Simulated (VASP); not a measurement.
# CaCd3F8 (Cmmm) in VASP: single point with r2SCAN

Aim: the single point of CaCd3F8 with r2SCAN.

Everything below comes from runs of VASP 6.6.1. Logs are shortened: lines on timing, memory, paths and dates and some standing lists are left out, and cuts for length are marked.

**1. The cell of the first run**

It takes space group Cmmm (No. 65, orthorhombic). The conventional cell has a = 7.643 Å, b = 10.804 Å, c = 3.817 Å, α = 90.00°, β = 90.00°, γ = 90.00°. Cd (site symmetry mmm) has 8 F at 2.34 Å within 3.1 Å. Within 3.1 Å of Cd (site symmetry 2/m) lie 8 F at 2.34 Å. Within 3.1 Å of F (site symmetry m2m) lie 2 Cd at 2.34 Å and 2 Ca at 2.34 Å and 6 F at 2.70 to 2.71 Å. F (site symmetry m2m) has 4 Cd at 2.34 Å and 6 F at 2.70 Å within 3.1 Å. Within 3.1 Å of F (site symmetry m) lie 3 Cd at 2.34 Å and 1 Ca at 2.35 Å and 6 F at 2.70 to 2.71 Å. Within 3.1 Å of Ca (site symmetry mmm) lie 8 F at 2.34 to 2.35 Å.

**2. Single point, r2SCAN**

Contents of POSCAR:

```
CaCd3F8
1.0
    3.8216788999     -5.4017705707      0.0000000000
    3.8216788999      5.4017705707      0.0000000000
    0.0000000000      0.0000000000      3.8173455761
Cd F Ca
3 8 1
Direct
    0.0000000000      0.0000000000      0.0000000000
    0.5000000000      0.0000000000      0.5000000000
    0.0000000000      0.5000000000      0.5000000000
    0.3743621757      0.6256378243      0.5000000000
    0.1248466955      0.8751533045      0.5000000000
    0.8759953317      0.6256796343      0.0000000000
    0.6256796343      0.8759953317      0.0000000000
    0.3743203657      0.1240046683      0.0000000000
    0.1240046683      0.3743203657      0.0000000000
    0.8751533045      0.1248466955      0.5000000000
    0.6256378243      0.3743621757      0.5000000000
    0.5000000000      0.5000000000      0.0000000000
```

Contents of INCAR.step1:

```
PREC = Accurate
ENCUT = 520
ISMEAR = 0
SIGMA = 0.01
LREAL = F
LASPH = T
NELM = 100
NBANDS = 63
GGA = PE
ALGO = Normal
EDIFF = 1E-4
LWAVE = T
LCHARG = F
```

Contents of INCAR.step2:

```
PREC = Accurate
ENCUT = 520
EDIFF = 1E-6
ISMEAR = 0
SIGMA = 0.01
LREAL = F
LASPH = T
NELM = 100
ALGO = Normal
ISIF = 2
LWAVE = F
LCHARG = T
METAGGA = R2SCAN
LMIXTAU = T
LELF = T
LVHAR = T
NBANDS = 63
ISTART = 1
```

Contents of KPOINTS:

```
regular mesh
0
Gamma
  4 4 6
```

Potentials or basis: VASP PAW PBE potentials, release 64 (Cd, F, Ca_sv).

On the command line:

```bash
> cat potpaw_PBE.64/Cd/POTCAR potpaw_PBE.64/F/POTCAR potpaw_PBE.64/Ca_sv/POTCAR > POTCAR
> cp INCAR.step1 INCAR
> mpirun -np 1 vasp_std > vasp.out
> cp INCAR.step2 INCAR
> mpirun -np 1 vasp_std > vasp.out
```

OUTCAR:

```text
PREC = Accurate
   ENCUT = 520
   EDIFF = 1E-6
   ISMEAR = 0
   LREAL = F
   LASPH = T
   NELM = 100
   ISIF = 2
   METAGGA = R2SCAN
   ISTART = 1

 ion  position               nearest neighbor table
   1  0.000  0.000  0.000-   6 2.34   7 2.34   8 2.34   9 2.34   5 2.34  10 2.34   5 2.34  10 2.34

   2  0.500  0.000  0.500-   4 2.34  11 2.34   8 2.34   7 2.34   7 2.34   8 2.34  10 2.34   5 2.34

   3  0.000  0.500  0.500-   4 2.34  11 2.34   9 2.34   6 2.34   6 2.34   9 2.34  10 2.34   5 2.34

   4  0.374  0.626  0.500-   2 2.34   3 2.34  12 2.34  12 2.34
   5  0.125  0.875  0.500-   1 2.34   1 2.34   3 2.34   2 2.34
   6  0.876  0.626  0.000-   1 2.34   3 2.34   3 2.34  12 2.35
   7  0.626  0.876  0.000-   1 2.34   2 2.34   2 2.34  12 2.35
   8  0.374  0.124  0.000-   1 2.34   2 2.34   2 2.34  12 2.35
   9  0.124  0.374  0.000-   1 2.34   3 2.34   3 2.34  12 2.35
  10  0.875  0.125  0.500-   1 2.34   1 2.34   3 2.34   2 2.34
  11  0.626  0.374  0.500-   2 2.34   3 2.34  12 2.34  12 2.34
  12  0.500  0.500  0.000-   4 2.34  11 2.34   4 2.34  11 2.34   9 2.35   6 2.35   7 2.35   8 2.35

  LATTYP: Found a base centered orthorhombic cell.
 ALAT       =     7.6433577998
 B/A-ratio  =     1.4134548486
 C/A-ratio  =     0.4994330602

  Lattice vectors:

 A1 = (   3.8216788999,  -5.4017705707,   0.0000000000)
 A2 = (   3.8216788999,   5.4017705707,   0.0000000000)
 A3 = (   0.0000000000,   0.0000000000,   3.8173455761)

Analysis of symmetry for initial positions (statically):
=====================================================================
 Subroutine PRICEL returns:
 Original cell was already a primitive cell.

 Routine SETGRP: Setting up the symmetry group for a
 base centered orthorhombic supercell.

 Subroutine GETGRP returns: Found  8 space group operations
 (whereof  8 operations were pure point group operations)
 out of a pool of  8 trial point group operations.

The static configuration has the point symmetry D_2h.

Analysis of symmetry for dynamics (positions and initial velocities):
=====================================================================
 Subroutine PRICEL returns:
 Original cell was already a primitive cell.

 Routine SETGRP: Setting up the symmetry group for a
 base centered orthorhombic supercell.

 Subroutine GETGRP returns: Found  8 space group operations
 (whereof  8 operations were pure point group operations)
 out of a pool of  8 trial point group operations.

The dynamic configuration has the point symmetry D_2h.

 Subroutine INISYM returns: Found  8 space group operations
 (whereof  8 operations are pure point group operations),
 and found     1 'primitive' translations

----------------------------------------------------------------------------------------

                                     Primitive cell

  volume of cell :     157.6093

  direct lattice vectors                    reciprocal lattice vectors
     3.821678900 -5.401770571  0.000000000     0.130832551 -0.092562243  0.000000000
     3.821678900  5.401770571  0.000000000     0.130832551  0.092562243  0.000000000
     0.000000000  0.000000000  3.817345576     0.000000000  0.000000000  0.261962136

  length of vectors
     6.616974755  6.616974755  3.817345576     0.160265172  0.160265172  0.261962136

  position of ions in fractional coordinates (direct lattice)
     0.000000000  0.000000000  0.000000000
     0.500000000  1.000000000  0.500000000
     1.000000000  0.500000000  0.500000000
     0.374362176  0.625637824  0.500000000
     0.124846695  0.875153305  0.500000000
     0.875995332  0.625679634  0.000000000
     0.625679634  0.875995332  0.000000000
     0.374320366  0.124004668  0.000000000
     0.124004668  0.374320366  0.000000000
     0.875153305  0.124846695  0.500000000
     0.625637824  0.374362176  0.500000000
     0.500000000  0.500000000  0.000000000

  ion indices of the primitive-cell ions
   primitive index   ion index
                 1           1
                 2           2
                 3           3
                 4           4
                 5           5
                 6           6
                 7           7
                 8           8
                 9           9
                10          10
                11          11
                12          12

----------------------------------------------------------------------------------------

 KPOINTS: regular mesh

Automatic generation of k-mesh.
 Grid dimensions read from file:
 generate k-points for:    4    4    6

 Generating k-lattice:

  Cartesian coordinates                     Fractional coordinates (reciprocal lattice)
     0.032708138 -0.023140561  0.000000000     0.250000000 -0.000000000  0.000000000
     0.032708138  0.023140561  0.000000000    -0.000000000  0.250000000  0.000000000
     0.000000000  0.000000000  0.043660356     0.000000000  0.000000000  0.166666667

  Length of vectors
     0.040066293  0.040066293  0.043660356

  Shift w.r.t. Gamma in fractional coordinates (k-lattice)
     0.000000000  0.000000000  0.000000000

 Subroutine IBZKPT returns following result:
 ===========================================

 Found     28 irreducible k-points:

 Following reciprocal coordinates:
            Coordinates               Weight
  0.000000  0.000000  0.000000      1.000000
  0.250000 -0.000000  0.000000      4.000000
  0.500000 -0.000000  0.000000      2.000000
  0.250000  0.250000  0.000000      2.000000
  0.500000  0.250000  0.000000      4.000000
 -0.250000  0.250000  0.000000      2.000000
[... 16 lines left out ...]
  0.250000 -0.000000  0.500000      4.000000
  0.500000 -0.000000  0.500000      2.000000
 [... further k-points ...]
   k-points           NKPTS =     28   k-points in BZ     NKDIM =     28   number of bands    NBANDS=     63
   number of dos      NEDOS =    301   number of ions     NIONS =     12
   total plane-waves  NPLWV =  70000
   dimension x,y,z NGX =    50 NGY =   50 NGZ =   28
   dimension x,y,z NGXF=   100 NGYF=  100 NGZF=   56
   ions per type =               3   8   1
   NGX,Y,Z   is equivalent  to a cutoff of  12.56, 12.56, 12.19 a.u.
   NGXF,Y,Z  is equivalent  to a cutoff of  25.12, 25.12, 24.39 a.u.
 SYSTEM =  unknown system
   PREC   = accura    normal or accurate (medium, high low for compatibility)
   ISTART =      1    job   : 0-new  1-cont  2-samecut
   ICHARG =      0    charge: 1-file 2-atom 10-const
   ISPIN  =      1    spin polarized calculation?
   LNONCOLLINEAR =      F non collinear calculations
   LSORBIT =      F    spin-orbit coupling
   LASPH  =      T    aspherical Exc in radial PAW
   ENCUT  =  520.0 eV  38.22 Ry    6.18 a.u.  12.30 12.30  7.10*2*pi/ulx,y,z
   NELM   =    100;   NELMIN=  2; NELMDL=  0     # of ELM steps
   EDIFF  = 0.1E-05   stopping-criterion for ELM
   LREAL  =      F    real-space projection
   EDIFFG = 0.1E-04   stopping-criterion for IOM
   NSW    =      0    number of steps for IOM
   IBRION =     -1    ionic relax: 0-MD 1-quasi-New 2-CG
   NFREE  =      0    steps in history (QN), initial steepest desc. (CG)
   ISIF   =      2    stress and relaxation
   ISYM   =      2    0-nonsym 1-usesym 2-fastsym
   POTIM  = 0.5000    time-step for ionic-motion
   TEBEG  =    0.0;   TEEND  =   0.0 temperature during run
   PSTRESS=    0.0 pullay stress
   NELECT =     102.0000    total number of electrons
   NUPDOWN=      -1.0000    fix difference up-down
   EMIN   =  10.00;   EMAX   =-10.00  energy-range for DOS
   EFERMI =   0.00;   METHOD = LEGACY
   ISMEAR =     0;   SIGMA  =   0.01  broadening in eV -4-tet -1-fermi 0-gaus
   EFERMI_NEDOS =   21; number of points for ismear=-14 and -15
   IALGO  =     38    algorithm
   IMIX   =      4    mixing-type and parameters
     AMIX     =   0.40;   BMIX     =  1.00
     AMIX_MAG =   1.60;   BMIX_MAG =  1.00
  volume/ion in A,a.u.               =      13.13        88.63
  Fermi-wavevector in a.u.,A,eV,Ry     =   1.416058  2.675961 27.282667  2.005219
  Thomas-Fermi vector in A             =   2.537432
   LORBIT       =      0    0 simple, 1 ext, 2 COOP (PROOUT), +10 PAW based schemes
   METAGGA = R2SCAN    functional components
   LHFCALC =     F    Hartree Fock is set to
   AEXX    =    0.0000 exact exchange contribution
   IVDW    =     0    specifies the selected vdW correction
   LEPSILON=     F    determine dielectric tensor
   LRPA    =     F    only Hartree local field effects (RPA)
 non-spin polarized calculation
 Gauss-broadening in eV      SIGMA  =   0.01
  energy-cutoff  :      520.00
  volume of cell :      157.61
 maximum number of plane-waves:      4266
 NGX is ok and might be reduce to    50
   NGX = 25   NGY = 25   NGZ = 15

 number of electron     102.0000025 magnetization

 Free energy of the ion-electron system (eV)
  ---------------------------------------------------
  ext. energy  EPLUGINS =         0.00000000
  ---------------------------------------------------
  free energy    TOTEN  =      -127.09079806 eV

  energy without entropy =     -127.09079806  energy(sigma->0) =     -127.09079806

 E-fermi :  -1.4785     XC(G=0): -10.8581

 val. band max:       -1.6570946702   @ k =   0.0000   0.0000   0.5000
 cond. band min:       2.6555777676   @ k =   0.0000   0.0000   0.0000
 fundamental gap:      4.3126724378
 Fermi energy:        -1.4785270738

 k-point     1 :       0.0000    0.0000    0.0000
  band No.  band energies     occupation
      1     -39.1766      2.00000
      2     -23.4957      2.00000
      3     -23.2673      2.00000
      4     -23.1050      2.00000
      5     -23.0348      2.00000
      6     -23.0075      2.00000
[... 55 lines left out ...]
     62      10.0372      0.00000
     63      11.2847      0.00000

 k-point     2 :       0.2500   -0.0000    0.0000
  band No.  band energies     occupation
      1     -39.1766      2.00000
      2     -23.4826      2.00000
      3     -23.2736      2.00000
      4     -23.2089      2.00000
      5     -23.0725      2.00000
      6     -22.9729      2.00000
[... 55 lines left out ...]
     62      10.0289      0.00000
     63      11.1179      0.00000

 k-point     3 :       0.5000   -0.0000    0.0000
  band No.  band energies     occupation
      1     -39.1766      2.00000
      2     -23.4632      2.00000
      3     -23.3023      2.00000
      4     -23.2567      2.00000
      5     -23.0772      2.00000
      6     -22.9458      2.00000
[... 1375 lines left out ...]
     62      10.2563      0.00000
     63      10.3931      0.00000

 k-point    24 :       0.5000   -0.0000    0.5000
  band No.  band energies     occupation
      1     -39.1631      2.00000
      2     -23.3222      2.00000
      3     -23.2186      2.00000
      4     -23.0986      2.00000
      5     -23.0672      2.00000
      6     -22.9683      2.00000
[... 55 lines left out ...]
     62       9.6135      0.00000
     63      10.2217      0.00000

 [... further k-points ...]

------------------------ aborting loop because EDIFF is reached ----------------------------------------

  FORCE on cell =-STRESS in cart. coord.  units (eV):
  Direction    XX          YY          ZZ          XY          YZ          ZX
  --------------------------------------------------------------------------------------
  -------------------------------------------------------------------------------------
  Total        0.8749223      0.8770615      0.8951895     -0.0000000      0.0000000      0.0000000
  in kB        8.8940233      8.9157691      9.1000495     -0.0000000      0.0000000      0.0000000
  external PRESSURE =       8.9699473 kB  Pullay stress =       0.0000000 kB

 VOLUME and BASIS-vectors are now :
 -----------------------------------------------------------------------------
  energy-cutoff  :      520.00
  volume of cell :      157.61
      direct lattice vectors                 reciprocal lattice vectors
     3.821678900 -5.401770571  0.000000000     0.130832551 -0.092562243  0.000000000
     3.821678900  5.401770571  0.000000000     0.130832551  0.092562243  0.000000000
     0.000000000  0.000000000  3.817345576     0.000000000  0.000000000  0.261962136

 POSITION                                       TOTAL-FORCE (eV/Angst)
 -----------------------------------------------------------------------------------
      0.00000      0.00000      0.00000        -0.000000      0.000000     -0.000000
      1.91084     -2.70089      1.90867        -0.000000      0.000000     -0.000000
      1.91084      2.70089      1.90867        -0.000000      0.000000     -0.000000
      3.82168      1.35733      1.90867        -0.000000     -0.016115     -0.000000
      3.82168      4.05298      1.90867        -0.000000      0.003265      0.000000
      5.73892     -1.35215      0.00000        -0.011822      0.006741     -0.000000
      5.73892      1.35215      0.00000        -0.011822     -0.006741     -0.000000
      1.90444     -1.35215      0.00000         0.011822      0.006741      0.000000
      1.90444      1.35215      0.00000         0.011822     -0.006741      0.000000
      3.82168     -4.05298      1.90867        -0.000000     -0.003265     -0.000000
      3.82168     -1.35733      1.90867        -0.000000      0.016115     -0.000000
      3.82168      0.00000      0.00000        -0.000000      0.000000     -0.000000
 -----------------------------------------------------------------------------------
    total drift:                                0.000000     -0.000000     -0.000000

  FREE ENERGIE OF THE ION-ELECTRON SYSTEM (eV)
  ---------------------------------------------------
  free  energy   TOTEN  =      -127.0907980635 eV

  energy  without entropy=     -127.0907980635  energy(sigma->0) =     -127.09079806
```

Wall time 11 min (1 thread of Intel Xeon 8259CL, shared host); peak memory 0.42 GiB.

Results:

* Free energy: -127.0908 eV
* Pressure: 0.9 GPa
* Largest force: 0.016 eV/Å
* Band gap on the k mesh: 4.31 eV (least direct gap 4.44 eV)

Forces on the atoms (eV/Å):
```
Cd   0.000  0.000  0.000
Cd   0.000  0.000  0.000
Cd   0.000  0.000  0.000
F    0.000 -0.016  0.000
F    0.000  0.003  0.000
F   -0.012  0.007  0.000
F   -0.012 -0.007  0.000
F    0.012  0.007  0.000
F    0.012 -0.007  0.000
F    0.000 -0.003  0.000
F    0.000  0.016  0.000
Ca   0.000  0.000  0.000
```

Levels at points of the mesh, in eV from the valence-band top:
```
           k point  band 48  band 49  band 50  band 51  band 52  band 53  band 54  band 55
(0.00, 0.00, 0.00)    -0.46    -0.44    -0.15    -0.13     4.31     7.89     8.33     9.40
(0.50, 0.00, 0.00)    -0.46    -0.39    -0.37    -0.24     5.66     6.32     8.21     9.11
(0.50, 0.50, 0.00)    -0.34    -0.33    -0.32    -0.31     6.08     6.49     7.50     9.11
(0.00, 0.00, 0.50)    -0.40    -0.35    -0.28     0.00     7.50     7.85     8.87     9.16
(0.50, 0.00, 0.50)    -0.41    -0.38    -0.25    -0.24     8.07     8.21     8.22     9.01
(0.50, 0.50, 0.50)    -0.23    -0.18    -0.14    -0.09     7.88     8.29     8.42     9.50
```

Caveat: the PAW data sets were made with another functional, which shifts forces and pressure a little. A k mesh can miss the band edges.
